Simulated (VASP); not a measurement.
A run of VASP 6.6.1 is set up as follows.

Contents of INCAR:

```
SYSTEM = InP
  ALGO = Normal
  EDIFF = 1E-8
  ENCUT = 550
  GGA_COMPAT = .False.
  IBRION = 6
  ISIF = 3
  ISMEAR = 0
  LASPH = .True.
  LCHARG = .False.
  LMIXTAU = .True.
  LREAL = .False.
  LWAVE = .False.
  METAGGA = R2SCAN
  NBANDS = 16
  NELM = 120
  NFREE = 2
  NSW = 1
  POTIM = 0.015
  PREC = Accurate
  SIGMA = 0.01
```

Contents of KPOINTS:

```
k-points
0
Gamma
  8 8 8
  0 0 0
```

Contents of POSCAR:

```
InP
1.0
    0.0000000000      2.9027512731      2.9027512731
    2.9027512731      0.0000000000      2.9027512731
    2.9027512731      2.9027512731      0.0000000000
In P
1 1
Direct
    0.0000000000      0.0000000000      0.0000000000
    0.7500000000      0.7500000000      0.7500000000
```

Potentials or basis: VASP PAW PBE potentials, release 64 (In_d, P).

Command:

```sh
$ cat potpaw_PBE.64/In_d/POTCAR potpaw_PBE.64/P/POTCAR > POTCAR
$ mpirun -np 1 vasp_std > vasp.out
```

(1) Predict the elastic constants C11, C12, C44.

(2) Predict the Voigt bulk modulus.

(3) Predict the highest phonon frequency at Γ, LO-TO splitting left out.

## Answers

(1) 114, 71, 47 GPa.

(2) 86 GPa.

(3) 315 cm⁻¹.

Pressure term: the cell is under a pressure of 3.9 GPa, the mean of the first three numbers on OUTCAR's first "in kB" line. With IBRION = 6, VASP's tables follow a convention in which the nine constants of the upper-left block (C11, C12, …, C33) lack the cell's pressure, while stability, moduli and sound speeds follow from the slopes of stress against strain, which include it. So 3.9 GPa was added to those nine, and the others, such as C44, are unchanged. That makes C11 114 GPa in place of 111, and the Voigt bulk modulus 86 GPa in place of 82.

Caveat: the cell is under stress, which shifts elastic constants; the PAW data sets were made with another functional, which shifts forces and pressure a little.

Timing: the r2SCAN elastic-constant run behind this (2 atoms in its input) needed 1.9 h (wall time) on one MPI rank of virtual AMD Turin. The host was shared with other jobs, which can slow a run.
